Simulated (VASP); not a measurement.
# NaF in VASP: notebook

NaF is run at these levels: PBE+D3(BJ); tasks: single point.

Program: VASP 6.6.1. These are calculated values, not measurements. Logs are shortened: lines on timing, memory, paths and dates and some standing lists are left out, and cuts for length are marked.

### 1 The cell of the first run

The typed cell holds 2 atoms: a = 3.281 Å, b = 3.281 Å, c = 3.281 Å, α = 60.00°, β = 60.00°, γ = 60.00°.

### 2 Single point, PBE+D3(BJ)

Input file INCAR:

```
SYSTEM = NaF
  PREC = Accurate
  ENCUT = 600
  EDIFF = 1E-6
  ISMEAR = 0
  SIGMA = 0.01
  LREAL = .FALSE.
  LASPH = .TRUE.
  NELM = 120
  ALGO = Normal
  ISIF = 2
  LWAVE = .FALSE.
  LCHARG = .FALSE.
  GGA = PE
  IVDW = 12
  NBANDS = 14
  GGA_COMPAT = .FALSE.
```

Input file KPOINTS:

```
Automatic mesh
0
G
  5 5 5
  0 0 0
```

Input file POSCAR:

```
NaF
1.0
    0.0000000000      2.3200000000      2.3200000000
    2.3200000000      0.0000000000      2.3200000000
    2.3200000000      2.3200000000      0.0000000000
Na F
1 1
Direct
    0.9825100000      0.9496500000      0.0418700000
    0.4716100000      0.5289700000      0.4931600000
```

Potentials or basis: VASP PAW PBE potentials, release 64 (Na_pv, F).

Launch:

```bash
> cat potpaw_PBE.64/Na_pv/POTCAR potpaw_PBE.64/F/POTCAR > POTCAR
> mpirun -np 1 vasp_std > vasp.out
```

OUTCAR:

```text
SYSTEM = NaF
   PREC = Accurate
   ENCUT = 600
   EDIFF = 1E-6
   ISMEAR = 0
   LREAL = .FALSE.
   LASPH = .TRUE.
   NELM = 120
   ISIF = 2
   GGA = PE
   IVDW = 12
 IVDW          = 12

 ion  position               nearest neighbor table
   1  0.983  0.950  0.042-   2 2.17   2 2.19   2 2.26
   2  0.472  0.529  0.493-   1 2.17   1 2.19   1 2.26

  LATTYP: Found a face centered cubic cell.
 ALAT       =     4.6400000000

  Lattice vectors:

 A1 = (   0.0000000000,   2.3200000000,   2.3200000000)
 A2 = (   2.3200000000,   0.0000000000,   2.3200000000)
 A3 = (   2.3200000000,   2.3200000000,   0.0000000000)

Analysis of symmetry for initial positions (statically):
=====================================================================
 Subroutine PRICEL returns:
 Original cell was already a primitive cell.

 Routine SETGRP: Setting up the symmetry group for a
 face centered cubic supercell.

 Subroutine GETGRP returns: Found  1 space group operations
 (whereof  1 operations were pure point group operations)
 out of a pool of 48 trial point group operations.

The static configuration has the point symmetry C_1 .

Analysis of symmetry for dynamics (positions and initial velocities):
=====================================================================
 Subroutine PRICEL returns:
 Original cell was already a primitive cell.

 Routine SETGRP: Setting up the symmetry group for a
 face centered cubic supercell.

 Subroutine GETGRP returns: Found  1 space group operations
 (whereof  1 operations were pure point group operations)
 out of a pool of 48 trial point group operations.

The dynamic configuration has the point symmetry C_1 .

 Subroutine INISYM returns: Found  1 space group operations
 (whereof  1 operations are pure point group operations),
 and found     1 'primitive' translations

----------------------------------------------------------------------------------------

                                     Primitive cell

  volume of cell :      24.9743

  direct lattice vectors                    reciprocal lattice vectors
     0.000000000  2.320000000  2.320000000    -0.215517241  0.215517241  0.215517241
     2.320000000  0.000000000  2.320000000     0.215517241 -0.215517241  0.215517241
     2.320000000  2.320000000  0.000000000     0.215517241  0.215517241 -0.215517241

  length of vectors
     3.280975465  3.280975465  3.280975465     0.373286812  0.373286812  0.373286812

  position of ions in fractional coordinates (direct lattice)
     0.982510000  0.949650000  0.041870000
     0.471610000  0.528970000  0.493160000

  ion indices of the primitive-cell ions
   primitive index   ion index
                 1           1
                 2           2

----------------------------------------------------------------------------------------

 KPOINTS: Automatic mesh

Automatic generation of k-mesh.
 Grid dimensions read from file:
 generate k-points for:    5    5    5

 Generating k-lattice:

  Cartesian coordinates                     Fractional coordinates (reciprocal lattice)
    -0.043103448  0.043103448  0.043103448     0.200000000  0.000000000  0.000000000
     0.043103448 -0.043103448  0.043103448     0.000000000  0.200000000  0.000000000
     0.043103448  0.043103448 -0.043103448     0.000000000  0.000000000  0.200000000

  Length of vectors
     0.074657362  0.074657362  0.074657362

  Shift w.r.t. Gamma in fractional coordinates (k-lattice)
     0.000000000  0.000000000  0.000000000

 Subroutine IBZKPT returns following result:
 ===========================================

 Found     63 irreducible k-points:

 Following reciprocal coordinates:
            Coordinates               Weight
  0.000000  0.000000  0.000000      1.000000
  0.200000  0.000000  0.000000      2.000000
  0.000000  0.200000  0.000000      2.000000
  0.000000  0.000000  0.200000      2.000000
  0.200000  0.200000  0.200000      2.000000
  0.400000  0.000000  0.000000      2.000000
[... 16 lines left out ...]
  0.200000  0.400000  0.400000      2.000000
  0.400000  0.000000  0.200000      2.000000
 [... further k-points ...]
   k-points           NKPTS =     63   k-points in BZ     NKDIM =     63   number of bands    NBANDS=     14
   number of dos      NEDOS =    301   number of ions     NIONS =      2
   total plane-waves  NPLWV =  21952
   dimension x,y,z NGX =    28 NGY =   28 NGZ =   28
   dimension x,y,z NGXF=    56 NGYF=   56 NGZF=   56
   ions per type =               1   1
   NGX,Y,Z   is equivalent  to a cutoff of  14.19, 14.19, 14.19 a.u.
   NGXF,Y,Z  is equivalent  to a cutoff of  28.38, 28.38, 28.38 a.u.
 SYSTEM =  NaF
   PREC   = accura    normal or accurate (medium, high low for compatibility)
   ISTART =      0    job   : 0-new  1-cont  2-samecut
   ICHARG =      2    charge: 1-file 2-atom 10-const
   ISPIN  =      1    spin polarized calculation?
   LNONCOLLINEAR =      F non collinear calculations
   LSORBIT =      F    spin-orbit coupling
   LASPH  =      T    aspherical Exc in radial PAW
   ENCUT  =  600.0 eV  44.10 Ry    6.64 a.u.   6.55  6.55  6.55*2*pi/ulx,y,z
   NELM   =    120;   NELMIN=  2; NELMDL= -5     # of ELM steps
   EDIFF  = 0.1E-05   stopping-criterion for ELM
   LREAL  =      F    real-space projection
   EDIFFG = 0.1E-04   stopping-criterion for IOM
   NSW    =      0    number of steps for IOM
   IBRION =     -1    ionic relax: 0-MD 1-quasi-New 2-CG
   NFREE  =      0    steps in history (QN), initial steepest desc. (CG)
   ISIF   =      2    stress and relaxation
   ISYM   =      2    0-nonsym 1-usesym 2-fastsym
   POTIM  = 0.5000    time-step for ionic-motion
   TEBEG  =    0.0;   TEEND  =   0.0 temperature during run
   PSTRESS=    0.0 pullay stress
   NELECT =      14.0000    total number of electrons
   NUPDOWN=      -1.0000    fix difference up-down
   EMIN   =  10.00;   EMAX   =-10.00  energy-range for DOS
   EFERMI =   0.00;   METHOD = LEGACY
   ISMEAR =     0;   SIGMA  =   0.01  broadening in eV -4-tet -1-fermi 0-gaus
   EFERMI_NEDOS =   21; number of points for ismear=-14 and -15
   IALGO  =     38    algorithm
   IMIX   =      4    mixing-type and parameters
     AMIX     =   0.40;   BMIX     =  1.00
     AMIX_MAG =   1.60;   BMIX_MAG =  1.00
  volume/ion in A,a.u.               =      12.49        84.27
  Fermi-wavevector in a.u.,A,eV,Ry     =   1.349852  2.550851 24.791186  1.822101
  Thomas-Fermi vector in A             =   2.477405
   LORBIT       =      0    0 simple, 1 ext, 2 COOP (PROOUT), +10 PAW based schemes
   GGA     = PE    functional components
   LHFCALC =     F    Hartree Fock is set to
   AEXX    =    0.0000 exact exchange contribution
   IVDW    =    12    specifies the selected vdW correction
   LEPSILON=     F    determine dielectric tensor
   LRPA    =     F    only Hartree local field effects (RPA)
 non-spin polarized calculation
 Gauss-broadening in eV      SIGMA  =   0.01
  energy-cutoff  :      600.00
  volume of cell :       24.97
 maximum number of plane-waves:       869
 NGX is ok and might be reduce to    28

 number of electron      14.0000001 magnetization

 Free energy of the ion-electron system (eV)
  ---------------------------------------------------
  ext. energy  EPLUGINS =         0.00000000
  ---------------------------------------------------
  free energy    TOTEN  =        -8.50483187 eV

  energy without entropy =       -8.50483187  energy(sigma->0) =       -8.50483187

 E-fermi :  -1.9492     XC(G=0):  -9.1227

 val. band max:       -2.1128402142   @ k =   0.0000   0.0000   0.0000
 cond. band min:       4.1615839769   @ k =   0.0000   0.0000   0.0000
 fundamental gap:      6.2744241911
 Fermi energy:        -1.9492438485

 k-point     1 :       0.0000    0.0000    0.0000
  band No.  band energies     occupation
      1     -21.3912      2.00000
      2     -21.0256      2.00000
      3     -21.0239      2.00000
      4     -20.9197      2.00000
      5      -2.1307      2.00000
      6      -2.1259      2.00000
      7      -2.1128      2.00000
      8       4.1616      0.00000
      9      16.8588      0.00000
     10      16.9382      0.00000
     11      17.0682      0.00000
     12      19.6308      0.00000
     13      21.8892      0.00000
     14      21.8937      0.00000

 k-point     2 :       0.2000    0.0000    0.0000
  band No.  band energies     occupation
      1     -21.6660      2.00000
      2     -21.0394      2.00000
      3     -21.0299      2.00000
      4     -20.5877      2.00000
      5      -2.7647      2.00000
      6      -2.2078      2.00000
      7      -2.1885      2.00000
      8       5.4305      0.00000
      9      13.8023      0.00000
     10      17.3724      0.00000
     11      17.4857      0.00000
     12      20.9116      0.00000
     13      20.9395      0.00000
     14      22.3464      0.00000

 k-point     3 :       0.0000    0.2000    0.0000
  band No.  band energies     occupation
      1     -21.6418      2.00000
      2     -21.0303      2.00000
      3     -21.0282      2.00000
      4     -20.6231      2.00000
      5      -2.7551      2.00000
      6      -2.2169      2.00000
      7      -2.2108      2.00000
      8       5.4429      0.00000
      9      13.8958      0.00000
     10      17.3908      0.00000
     11      17.4683      0.00000
     12      20.8546      0.00000
     13      20.8831      0.00000
     14      22.2978      0.00000

 k-point     4 :       0.0000    0.0000    0.2000
  band No.  band energies     occupation
      1     -21.6566      2.00000
      2     -21.0367      2.00000
      3     -21.0285      2.00000
      4     -20.6015      2.00000
      5      -2.7619      2.00000
      6      -2.2137      2.00000
      7      -2.1934      2.00000
      8       5.4350      0.00000
      9      13.8364      0.00000
     10      17.3411      0.00000
     11      17.5173      0.00000
     12      20.8829      0.00000
     13      20.9329      0.00000
     14      22.3285      0.00000

 k-point     5 :       0.2000    0.2000    0.2000
  band No.  band energies     occupation
      1     -21.6649      2.00000
      2     -21.0390      2.00000
      3     -21.0298      2.00000
      4     -20.5894      2.00000
      5      -2.7644      2.00000
      6      -2.2085      2.00000
      7      -2.1890      2.00000
      8       5.4310      0.00000
      9      13.8064      0.00000
     10      17.3659      0.00000
     11      17.4922      0.00000
[... 276 lines left out ...]
 k-point    22 :      -0.2000    0.2000   -0.2000
  band No.  band energies     occupation
      1     -21.7199      2.00000
      2     -21.0655      2.00000
      3     -21.0538      2.00000
      4     -20.4618      2.00000
      5      -3.2872      2.00000
      6      -2.4888      2.00000
      7      -2.3942      2.00000
      8       7.8914      0.00000
      9      11.8240      0.00000
     10      15.8154      0.00000
     11      17.5390      0.00000
     12      18.0869      0.00000
     13      23.0396      0.00000
     14      24.7200      0.00000

 k-point    23 :       0.2000    0.4000    0.4000
  band No.  band energies     occupation
      1     -21.7356      2.00000
      2     -21.0676      2.00000
      3     -21.0583      2.00000
      4     -20.4397      2.00000
      5      -3.2920      2.00000
      6      -2.4842      2.00000
      7      -2.3734      2.00000
      8       7.8920      0.00000
      9      11.7888      0.00000
     10      15.5156      0.00000
     11      17.6735      0.00000
     12      18.3217      0.00000
     13      23.0959      0.00000
     14      24.6827      0.00000

 k-point    24 :       0.4000    0.0000    0.2000
  band No.  band energies     occupation
      1     -21.7504      2.00000
      2     -21.0657      2.00000
      3     -21.0579      2.00000
      4     -20.4266      2.00000
      5      -3.2868      2.00000
      6      -2.4787      2.00000
      7      -2.3760      2.00000
      8       7.8757      0.00000
      9      11.7777      0.00000
     10      15.5624      0.00000
     11      17.6198      0.00000
     12      18.3144      0.00000
     13      23.1000      0.00000
     14      24.7535      0.00000

 [... further k-points ...]

------------------------ aborting loop because EDIFF is reached ----------------------------------------

 Edisp (eV)   -0.34592

 E8    (eV) :    -0.1493

  FORCE on cell =-STRESS in cart. coord.  units (eV):
  Direction    XX          YY          ZZ          XY          YZ          ZX
  --------------------------------------------------------------------------------------
  -------------------------------------------------------------------------------------
  Total      -0.06692     0.18962     0.30550     0.04112     0.10158    -0.04888
  in kB      -4.29332    12.16487    19.59871     2.63807     6.51643    -3.13560
  external pressure =        9.16 kB  Pullay stress =        0.00 kB

 VOLUME and BASIS-vectors are now :
 -----------------------------------------------------------------------------
  energy-cutoff  :      600.00
  volume of cell :       24.97
      direct lattice vectors                 reciprocal lattice vectors
     0.000000000  2.320000000  2.320000000    -0.215517241  0.215517241  0.215517241
     2.320000000  0.000000000  2.320000000     0.215517241 -0.215517241  0.215517241
     2.320000000  2.320000000  0.000000000     0.215517241  0.215517241 -0.215517241

 POSITION                                       TOTAL-FORCE (eV/Angst)
 -----------------------------------------------------------------------------------
      2.30033      2.37656      4.48261         0.149791     -0.334725      0.406680
      2.37134      2.23827      2.32135        -0.149791      0.334725     -0.406680
 -----------------------------------------------------------------------------------
    total drift:                               -0.000493     -0.000040     -0.000198

  FREE ENERGIE OF THE ION-ELECTRON SYSTEM (eV)
  ---------------------------------------------------
  free  energy   TOTEN  =        -8.8507536499 eV

  energy  without entropy=       -8.8507536499  energy(sigma->0) =       -8.85075365
```

Wall time 19 s (1 thread of AMD EPYC 7R13 (Zen 3), shared host); peak memory 0.14 GiB.

Results:

| Item | Value |
| --- | --- |
| Free energy | -8.8508 eV |
| Pressure | 0.9 GPa |
| Largest force | 0.548 eV/Å |
| Band gap on the k mesh | 6.27 eV |
| Dispersion energy per atom | -0.173 eV |

Forces on the atoms (eV/Å):
```
Na   0.150 -0.335  0.407
F   -0.150  0.335 -0.407
```

Caveat: the k points lie up to 0.47 Å⁻¹ apart.

### 3 Single point, PBE+D3(BJ)

Input file INCAR:

```
PREC = Accurate ; ENCUT = 600
EDIFF = 1E-6 ; ISMEAR = 0
SIGMA = 0.01 ; LREAL = False
LASPH = True ; NELM = 120
ALGO = Normal ; ISIF = 2
LWAVE = False ; LCHARG = False
GGA = PE ; IVDW = 12
NBANDS = 14 ; GGA_COMPAT = False
```

Input file KPOINTS:

```
Automatic mesh
0
Gamma
  5 5 5
```

Changes to POSCAR since step 2:

```diff
@@ -8,3 +8,3 @@
 Direct
-    0.9825100000      0.9496500000      0.0418700000
+    0.9835875862      0.9485724138      0.0429475862
     0.4716100000      0.5289700000      0.4931600000
```

Potentials or basis: VASP PAW PBE potentials, release 64 (Na_pv, F).

Launch:

```bash
> cat potpaw_PBE.64/Na_pv/POTCAR potpaw_PBE.64/F/POTCAR > POTCAR
> mpirun -np 1 vasp_std > vasp.out
```

It took 19 s on 1 thread of AMD EPYC 7R13 (Zen 3), shared host; peak memory 0.14 GiB.

Results (log left out):

```yaml
Free_energy: -8.8490 eV
Pressure: 1.0 GPa
Largest_force: 0.555 eV/Å
Band_gap_on_the_k_mesh: 6.27 eV
Dispersion_energy_per_atom: -0.173 eV
```

Forces on the atoms (eV/Å):
```
Na   0.149 -0.350  0.405
F   -0.149  0.350 -0.405
```

Stress tensor (GPa, compression positive):
```
-0.44  0.27 -0.31
 0.27  1.37  0.68
-0.31  0.68  1.94
```

Levels at points of the mesh, in eV from the valence-band top:
```tsv
k point	band 5	band 6	band 7	band 8	band 9	band 10
(0.00, 0.00, 0.00)	-0.02	-0.01	0.00	6.27	18.97	19.05
```

Caveat: the k points lie up to 0.47 Å⁻¹ apart.

### 4 Single point, PBE+D3(BJ)

Input file INCAR:

```
PREC     = Accurate       # precision mode
ENCUT    = 600            # plane-wave cutoff, eV
EDIFF    = 1E-6           # SCF threshold, eV
ISMEAR   = 0              # smearing method
SIGMA    = 0.01           # smearing width, eV
LREAL    = False          # projectors in reciprocal space
LASPH    = True           # aspherical terms in the spheres
NELM     = 120            # most SCF steps
ALGO     = Normal         # electronic algorithm
ISIF     = 2              # what is computed and relaxed
LWAVE    = False          # write WAVECAR
LCHARG   = False          # write CHGCAR
GGA      = PE             # functional
IVDW     = 12             # dispersion correction
NBANDS   = 14             # bands
GGA_COMPAT= False
```

KPOINTS is that of step 3.

Changes to POSCAR since step 3:

```diff
@@ -8,3 +8,3 @@
 Direct
-    0.9835875862      0.9485724138      0.0429475862
+    0.9814324138      0.9507275862      0.0407924138
     0.4716100000      0.5289700000      0.4931600000
```

Launch:

```bash
> cat potpaw_PBE.64/Na_pv/POTCAR potpaw_PBE.64/F/POTCAR > POTCAR
> mpirun -np 1 vasp_std > vasp.out
```

Wall time 19 s (1 thread of AMD EPYC 7R13 (Zen 3), shared host); peak memory 0.14 GiB.

It converged, with:

| Item | Value |
| --- | --- |
| Free energy | -8.8524 eV |
| Pressure | 0.9 GPa |
| Largest force | 0.540 eV/Å |
| Band gap on the k mesh | 6.27 eV |
| Dispersion energy per atom | -0.173 eV |

Forces in eV/Å, atoms in the order of the input:
```
Na   0.150 -0.320  0.408
F   -0.150  0.320 -0.408
```

Stress tensor (GPa, compression positive):
```
-0.42  0.25 -0.31
 0.25  1.07  0.63
-0.31  0.63  1.98
```

Levels at points of the mesh, in eV from the valence-band top:
```
           k point  band 5  band 6  band 7  band 8  band 9  band 10
(0.00, 0.00, 0.00)   -0.02   -0.01    0.00    6.27   18.97    19.05
```

Caveat: the k points lie up to 0.47 Å⁻¹ apart.

### 5 Single point, PBE+D3(BJ)

Input file INCAR:

```
  PREC = Accurate
  ENCUT = 600
  EDIFF = 1E-6
  ISMEAR = 0
  SIGMA = 0.01
  LREAL = F
  LASPH = T
  NELM = 120
  ALGO = Normal
  ISIF = 2
  LWAVE = F
  LCHARG = F
  GGA = PE
  IVDW = 12
  NBANDS = 14
  GGA_COMPAT = F
```

KPOINTS is that of step 4.

Changes to POSCAR since step 4:

```diff
@@ -8,3 +8,3 @@
 Direct
-    0.9814324138      0.9507275862      0.0407924138
+    0.9868203448      0.9453396552      0.0461803448
     0.4716100000      0.5289700000      0.4931600000
```

Launch:

```bash
> cat potpaw_PBE.64/Na_pv/POTCAR potpaw_PBE.64/F/POTCAR > POTCAR
> mpirun -np 1 vasp_std > vasp.out
```

It took 18 s on 1 thread of AMD EPYC 7R13 (Zen 3), shared host; peak memory 0.14 GiB.

The run converged. Its results:

| Property | Result |
| --- | --- |
| Free energy | -8.8434 eV |
| Pressure | 1.1 GPa |
| Largest force | 0.581 eV/Å |
| Band gap on the k mesh | 6.27 eV |
| Dispersion energy per atom | -0.173 eV |

Forces in eV/Å, atoms in the order of the input:
```
Na   0.147 -0.397  0.399
F   -0.147  0.397 -0.399
```

Stress tensor (GPa, compression positive):
```
-0.48  0.31 -0.31
 0.31  1.88  0.76
-0.31  0.76  1.89
```

Levels at points of the mesh, in eV from the valence-band top:
```tsv
k point	band 5	band 6	band 7	band 8	band 9	band 10
(0.00, 0.00, 0.00)	-0.02	-0.01	0.00	6.27	18.97	19.07
```

Caveat: the k points lie up to 0.47 Å⁻¹ apart. PBE gaps usually lie below the measured ones, often by a third to a half.

### 6 Summary

| cell | gap on the mesh (eV) | pressure (GPa) | largest force (eV/Å) |
| --- | --- | --- | --- |
| as given, atomic positions A | 6.27 | 0.9 | 0.55 |
| as given, atomic positions B | 6.27 | 1.0 | 0.56 |
| as given, atomic positions C | 6.27 | 0.9 | 0.54 |
| as given, atomic positions D | 6.27 | 1.1 | 0.58 |

Alike in all rows: task single point; level PBE+D3(BJ); potentials or basis VASP PAW PBE potentials, release 64 (Na_pv, F); no spin polarisation; k mesh 5 × 5 × 5; cutoff (eV) 600; smearing gaussian 0.01 eV.

Caveats: all runs use coarse meshes.

Absolute energies hang on the potentials; compare differences alone.
